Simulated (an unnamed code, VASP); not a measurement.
# BiTe3O: VASP beside the unnamed code

```xyz
5
Lattice="3.9334 0.0000 0.0000 0.0000 3.9334 0.0000 0.0000 0.0000 10.3589" Properties=species:S:1:pos:R:3 pbc="T T T"
Bi    0.0000    0.0000    8.6342
Te    1.9667    0.0000    1.9467
Te    0.0000    1.9667    1.9467
Te    0.0000    0.0000    5.7585
O     1.9667    1.9667    8.7320
```

Change from the starting cell: species swapped into the LaSiPt3 type (P4mm, No. 99).

Alike in both runs: task relaxation of cell and atoms; functional PBE; k mesh 10 × 10 × 4; occupations gaussian, width 0.1 eV; no spin polarisation.

```csv
,VASP,unnamed code
version,VASP 6.6.1,unnamed code
potentials or method,"VASP PAW PBE potentials, release 64 (Bi_d, Te, O)","scalar-relativistic, plane waves, PAW"
plane-wave cutoff (eV),600,420
valence electrons in the cell,39,69
```

```tsv
	VASP	unnamed code	unnamed code less VASP
gap on the k mesh at the Fermi level, each at its own relaxed structure (eV)	none	none	-
relaxed volume (Å³/atom)	33.01	33.15	+0.144
relaxed length of the cell vector where the two differ most in proportion (Å)	10.608	10.654	+0.0461
```

A gap of «none» marks a metal or a gap that the smearing closes. VASP's potentials hold 39 valence electrons a cell and the unnamed code's 69, so a difference there can come from the potentials and not from the codes.

Neither program's run includes spin-orbit coupling.

How long it took:

|  | VASP | unnamed code |
| --- | --- | --- |
| wall time | not given | 9.5 min |
| run on | 1 core | 1 thread |
| processor | Intel Xeon Platinum 8259CL (Skylake/Cascade Lake) | Arm Neoverse V2 |
| launch command | `mpirun -np 1 vasp_std > vasp.out` | `dft run input.yaml --threads 1 --pin off --max-ram 2560MiB --backend cpu --events-out ev --progress --plain --runs-dir out` |

Each time is that of a single run on a shared host, so it is rough. The unnamed code's time covers its whole relaxation, of 12 steps. The unnamed code was a development build. These times show the scale of the cost.
